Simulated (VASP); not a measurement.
Write the native input for VASP 6.6.1 that does the following.

| Property | Result |
| --- | --- |
| Task | single point |
| Functional | PBEsol |
| Potentials or basis | VASP PAW PBE potentials, release 64 (Pb_d, Se) |
| Cutoff | 520 eV |
| k mesh | 4 × 4 × 4 |
| Occupations | gaussian, width 0.1 eV |
| Spin | no spin polarisation |
| Dipole correction | no |
| Further INCAR settings | LREAL = Auto; ALGO = Normal; EDIFF = 1e-06; NBANDS = 86 |

The structure of Pb7Se8 (a cell with a defect) lies in POSCAR:

```
Pb7Se8
1.0
   -6.1031549502      0.0000000000      6.1031549502
   -6.1031549502     -6.1031549502      0.0000000000
    0.0000000000     -6.1031549502      6.1031549502
Pb Se
7 8
Direct
    0.5000000000      0.2500000000      0.0000000000
    0.4862373903     -0.0099540618      0.5336707334
    0.5137626097      0.5099540618      0.4663292666
    0.0336707334     -0.0099540618     -0.0137626097
   -0.0336707334      0.5099540618      0.0137626097
    0.0000000000     -0.0432247800      0.5000000000
    0.0000000000      0.5432247800      0.5000000000
    0.2683172750      0.7500000000      0.2316827250
    0.1771120417      0.2500000000      0.3228879583
    0.2651441842      0.7047491465      0.7651441842
    0.2651441842      0.2649624851      0.7651441842
    0.7348558158      0.7952508535      0.2348558158
    0.7348558158      0.2350375149      0.2348558158
    0.7316827250      0.7500000000      0.7683172750
    0.8228879583      0.2500000000      0.6771120417
```

This cell differs from its parent crystal: atoms taken out, then relaxed in part.

One way to write it, as run:

INCAR

```
SYSTEM = Pb7Se8
PREC = Accurate ; ENCUT = 520
EDIFF = 1E-6 ; ISMEAR = 0
SIGMA = 0.1 ; LREAL = Auto
LASPH = .TRUE. ; NELM = 100
ALGO = Normal ; ISIF = 2
LWAVE = .FALSE. ; LCHARG = .FALSE.
GGA = PS ; NBANDS = 86
```

KPOINTS

```
regular mesh
0
G
  4 4 4
  0 0 0
```

Potentials or basis: VASP PAW PBE potentials, release 64 (Pb_d, Se).

Command:

```bash
$ cat potpaw_PBE.64/Pb_d/POTCAR potpaw_PBE.64/Se/POTCAR > POTCAR
$ mpirun -np 1 vasp_std > vasp.out
```

Results of the run:

```json
{
  "Pressure": "-1.5 GPa",
  "Largest force": "0.011 eV/Å",
  "Band gap on the k mesh": "zero (bands 73 and 74 overlap by 0.52 eV)"
}
```

Caveat: the cell differs from its parent crystal (atoms taken out, then relaxed in part); the PAW data sets were made with another functional, which shifts forces and pressure a little; spin-orbit coupling is left out, which moves the levels of the heavy elements.

Wall time 13 min on 1 thread of AMD EPYC 9R45 96-Core Processor (Zen 5), with other jobs on the host, peak memory 0.78 GiB.
